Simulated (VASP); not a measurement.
Wanted: the native input for a VASP 6.6.1 run.

| Property | Result |
| --- | --- |
| Task | relaxation of shape and atoms at fixed volume |
| Functional | PBE |
| Potentials or basis | VASP PAW PBE potentials, release 64 (Mn_pv) |
| Cutoff | 600 eV |
| k mesh | 17 × 17 × 9 |
| Occupations | fermi-dirac, width 0.05 eV |
| Spin | no spin polarisation |
| Dipole correction | no |
| Further INCAR settings | ALGO = Normal; EDIFF = 1e-07; IBRION = 2; EDIFFG = -0.005; NSW = 50; ISIF = 4 |

The structure of Mn lies in POSCAR:

```
Mn
1.0
    2.2843619073      0.0000000000      0.0000000000
   -1.1421809536      1.9783154432      0.0000000000
    0.0000000000      0.0000000000      3.6956217110
Mn
2
Direct
    0.3333333333      0.6666666667      0.2500000000
    0.6666666667      0.3333333333      0.7500000000
```

This isn't the form of Mn at room conditions, which is a 58-atom cubic cell.

These files were run (other wordings do the same):

INCAR

```
PREC = Accurate
ENCUT = 600
EDIFF = 1E-7
ISMEAR = -1
SIGMA = 0.05
LREAL = F
LASPH = T
NELM = 80
ALGO = Normal
ISIF = 4
LWAVE = F
LCHARG = F
GGA = PE
IBRION = 2
NSW = 50
EDIFFG = -0.005
```

KPOINTS

```
Automatic mesh
0
Gamma
  17 17 9
```

Potentials or basis: VASP PAW PBE potentials, release 64 (Mn_pv).

Launch:

```bash
$ cat potpaw_PBE.64/Mn_pv/POTCAR > POTCAR
$ mpirun -np 1 vasp_std > vasp.out
```

It gave:

The energy gained by relaxing is 0.0 meV/atom and the ionic steps are 3. The pressure after relaxing is 120.4 GPa and the band gap on the k mesh is zero (bands 13 and 14 overlap by 2.81 eV).

Caveat: the run has no spin polarisation.

It took 73 s on 1 thread of AMD EPYC 7R13 Processor (Zen 3), with other jobs on the host, peak memory 0.13 GiB.
